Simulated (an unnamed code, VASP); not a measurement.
# Si2W: VASP beside the unnamed code

```
CELL_PARAMETERS angstrom
-1.54934 1.54934 4.10761
1.54934 -1.54934 4.10761
1.54934 1.54934 -4.10761
ATOMIC_POSITIONS crystal
Si 0.30250 0.30250 0.00000
Si 0.69750 0.69750 0.00000
W 0.00000 0.00000 0.00000
```

Alike in both runs: task single point; functional LDA; k mesh 18 × 18 × 18; occupations gaussian, width 0.15 eV; no spin polarisation.

|  | VASP | unnamed code |
| --- | --- | --- |
| version | VASP 6.6.1 | unnamed code |
| potentials or method | VASP PAW LDA potentials, release 64 (Si, W_sv) | scalar-relativistic, plane waves, PAW |
| plane-wave cutoff (eV) | 520 | 420 |
| valence electrons in the cell | 22 | 22 |

VASP gave:

```
gap on the k mesh at the Fermi level (eV)                     : none
pressure (GPa)                                                : 4.5
traceless stress, the component that is largest in VASP (GPa) : -17.39
rms of the force components (eV/Å)                            : 1.772
```

Problem. Estimate the unnamed code's values.

Solution. gap on the k mesh at the Fermi level (eV): none; pressure (GPa): 3.9; traceless stress, the component that is largest in VASP (GPa): -17.60; rms of the force components (eV/Å): 1.773.

The unnamed code warns that its potentials were made for another functional, while VASP's fit it. LDA's correlation is that of Perdew and Zunger in VASP and of Perdew and Wang (1992) in the unnamed code. Atom by atom the forces differ by 0.000 eV/Å (rms over components). A gap of «none» marks a metal or a gap that the smearing closes.

Neither program's run includes spin-orbit coupling.

How long it took:

- unnamed code: 14 s of wall time on 2 threads of an Arm Neoverse N1, started by `dft run input.yaml --threads 2 --pin off --max-ram 4096MiB --backend cpu --events-out ev --progress --plain --runs-dir out`.

Each run was timed once on a shared host, so it is rough. A time includes anything else that the run computed. The unnamed code was a development build.
